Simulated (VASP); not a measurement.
Here is a VASP 6.6.1 calculation.

File INCAR:

```
SYSTEM = In16CuO24
PREC = Accurate ; ENCUT = 520
EDIFF = 1E-6 ; ISMEAR = -1
SIGMA = 0.01 ; LREAL = Auto
LASPH = .True. ; NELM = 120
ALGO = Normal ; ISIF = 2
LWAVE = .False. ; LCHARG = .False.
NELECT = 362.0 ; NBANDS = 208
GGA_COMPAT = .False.
```

File KPOINTS:

```
Automatic mesh
0
Gamma
  1 1 1
  0.25 0.25 0.25
```

Contents of POSCAR:

```
In16CuO24
1.0
   -5.1442825100      5.1442825100      5.1442825100
    5.1442825100     -5.1442825100      5.1442825100
    5.1442825100      5.1442825100     -5.1442825100
In O Cu
16 24 1
Direct
    0.2842557200      0.5356031800      0.7476525400
    0.7208498600      0.4692936100      0.2527723500
    0.0033056400      0.5007238900     -0.0002085700
    0.0036209200      0.0017270400      0.5002184900
    0.7557753000      0.2890900500      0.5429472400
    0.2405036900      0.7045011700      0.4537958700
    0.7999116000      0.0351780300      0.7504564300
    0.2152440400      0.9658292200      0.2550188700
    0.5385086900      0.7485630600      0.2903493100
    0.7536427500      0.7834831700      0.0351010200
    0.5031460300      0.0011714900      0.0564223600
    0.5026209600      0.5010421700      0.4996813300
    0.2565641000      0.2201032600      0.9665781300
    0.4691662900      0.2637902700      0.7164531100
    0.9687526000      0.2477931200      0.2132079700
    0.0350382000      0.7506903900      0.7846376300
    0.5420404800      0.7748223900      0.5484524000
    0.7746922400      0.5460742100      0.5386039100
    0.5110622300      0.2353711300      0.9646811200
    0.7765742100      0.7296428700      0.2670837200
    0.2291163500      0.4556094600      0.4608783600
    0.2691366600      0.0100351600      0.0504552700
    0.4603631900      0.4632741400      0.2294846300
    0.9582670400      0.7277556200      0.9936905600
    0.7460611400      0.2351719300      0.2844624700
    0.9607739800      0.5010104200      0.2296592100
    0.2379496200      0.9622996900      0.5095643200
    0.0487717000      0.2726765200      0.0064437000
    0.0410725100      0.4962202700      0.7673594000
    0.7296022500      0.9932614700      0.9567961400
    0.2747818100      0.7352580400      0.2284160900
    1.0033492600      0.9588994700      0.7297944100
    0.7295410700      0.2663678100      0.7747950400
    0.2689436600      0.7748185300      0.7304620900
    0.2316874700      0.2752337000      0.7349472600
    0.4943228500      0.7582993100      0.0415934600
    0.0081232500      0.0439963800      0.2723046800
    0.7690899200      0.0386665800      0.4943117200
    0.5454333600      0.5435465500      0.7720689600
    0.4656819000      0.2295603100      0.4568178800
    0.5033216400      1.0011081800      0.7820959200
```

Potentials or basis: VASP PAW LDA potentials, release 64 (In_d, O, Cu).

The run is started by

```bash
$ cat potpaw_LDA.64/In_d/POTCAR potpaw_LDA.64/O/POTCAR potpaw_LDA.64/Cu/POTCAR > POTCAR
$ mpirun -np 1 vasp_std > vasp.out
```

Q: What does it give for the largest force?

A: 0.266 eV/Å.

Forces on the atoms (eV/Å):
```
In   0.010  0.010  0.040
In  -0.001  0.011 -0.046
In   0.005 -0.004  0.003
In  -0.003  0.002 -0.001
In   0.024 -0.002  0.019
In   0.004  0.038  0.047
In   0.035 -0.055  0.013
In   0.001 -0.017 -0.030
In  -0.018  0.028 -0.002
In   0.031  0.005  0.003
In  -0.103 -0.108  0.102
In   0.001  0.003  0.011
In  -0.037  0.002 -0.015
In  -0.047 -0.005 -0.029
In   0.016 -0.036 -0.004
In   0.003  0.037 -0.005
O   -0.075 -0.082  0.035
O   -0.081  0.021 -0.115
O   -0.070 -0.045 -0.097
O    0.113 -0.082 -0.024
O    0.094 -0.036  0.126
O   -0.147  0.028  0.003
O   -0.014  0.115  0.088
O    0.021  0.115  0.082
O   -0.004 -0.150 -0.028
O   -0.092  0.110 -0.004
O   -0.036 -0.072  0.080
O   -0.038 -0.129 -0.096
O    0.112 -0.090  0.011
O    0.098 -0.073  0.046
O    0.089  0.027 -0.143
O    0.110  0.003  0.095
O   -0.080 -0.037  0.072
O   -0.048  0.100  0.072
O   -0.128  0.093  0.035
O    0.023 -0.002  0.150
O   -0.089 -0.012 -0.114
O    0.024  0.142 -0.091
O    0.003 -0.094 -0.110
O    0.140  0.092 -0.024
Cu   0.154  0.153 -0.155
```

Caveat: the k points lie up to 0.86 Å⁻¹ apart, too coarse for converged energies, forces and pressures; the cell carries a net charge on a neutralising background, which shifts energy and pressure.

Run time: the LDA single point behind this (41 atoms in its input) took 16 min on one MPI rank of virtual AMD Turin. The host was shared with other jobs, which can slow a run.
